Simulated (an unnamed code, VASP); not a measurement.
Two plane-wave programs on Ti

Contents of INCAR:

```
ALGO = All
EDIFF = 1E-6
ENCUT = 550
GGA = PE
GGA_COMPAT = False
ISEARCH = 1
ISIF = 2
ISMEAR = 0
KPAR = 4
LASPH = True
LCHARG = False
LREAL = False
LWAVE = False
NBANDS = 25
NELM = 300
PREC = Accurate
SIGMA = 0.1
```

File KPOINTS:

```
k-points
0
Gamma
  12 12 14
```

The input POSCAR:

```
Ti
1.0
    4.5531702949      0.0000000000      0.0000000000
   -2.2765851474      3.9431611431      0.0000000000
    0.0000000000      0.0000000000      2.8598483144
Ti
3
Direct
    0.0000000000      0.0000000000      0.0000000000
    0.3333333333      0.6666666667      0.5000000000
    0.6666666667      0.3333333333      0.5000000000
```

Input for the unnamed code:

```yaml
crystal:
  lattice:
    - [4.5531702949, 0.0, 0.0]
    - [-2.2765851474, 3.9431611431, 0.0]
    - [0.0, 0.0, 2.8598483144]
  atoms:
    - { symbol: Ti, position: [0.0, 0.0, 0.0] }
    - { symbol: Ti, position: [0.3333333333, 0.6666666667, 0.5] }
    - { symbol: Ti, position: [0.6666666667, 0.3333333333, 0.5] }
basis:
  ecutwfc: 420
kpoints:
  mp_grid: { grid: [12, 12, 14] }
hamiltonian:
  xc: pbe
scf:
  occupations: { method: gaussian, width: 0.1 }
output:
  forces: true
  stress: true
  eigenvalues: true
```

Alike in both runs: task single point; functional PBE; k mesh 12 × 12 × 14; occupations gaussian, width 0.1 eV; no spin polarisation.

|  | VASP | unnamed code |
| --- | --- | --- |
| version | VASP 6.6.1 | unnamed code |
| potentials or method | VASP PAW PBE potentials, release 64 (Ti_sv) | scalar-relativistic, plane waves, PAW |
| plane-wave cutoff (eV) | 550 | 420 |
| valence electrons in the cell | 36 | 36 |

|  | VASP | unnamed code | unnamed code less VASP |
| --- | --- | --- | --- |
| gap on the k mesh at the Fermi level (eV) | none | none | - |
| pressure (GPa) | -0.1 | 0.1 | +0.21 |
| traceless stress, the component that is largest in VASP (GPa) | -1.94 | -1.95 | -0.013 |

A gap of «none» marks a metal or a gap that the smearing closes.

Time and hardware:

|  | unnamed code | VASP |
| --- | --- | --- |
| wall time | 14 s | not given |
| run on | 1 thread | 4 cores (one MPI rank each) |
| processor | Arm Neoverse N1 | AMD EPYC 7571 |
| launch command | `dft run input.yaml --threads 1 --pin off --max-ram 1331MiB --backend cpu --events-out ev --progress --plain --runs-dir out` | `mpirun -np 4 vasp_std > vasp.out` |

Each run was timed once on a host shared with other jobs, which can slow it. A run may also have computed things that aren't shown. The unnamed code was a development build.
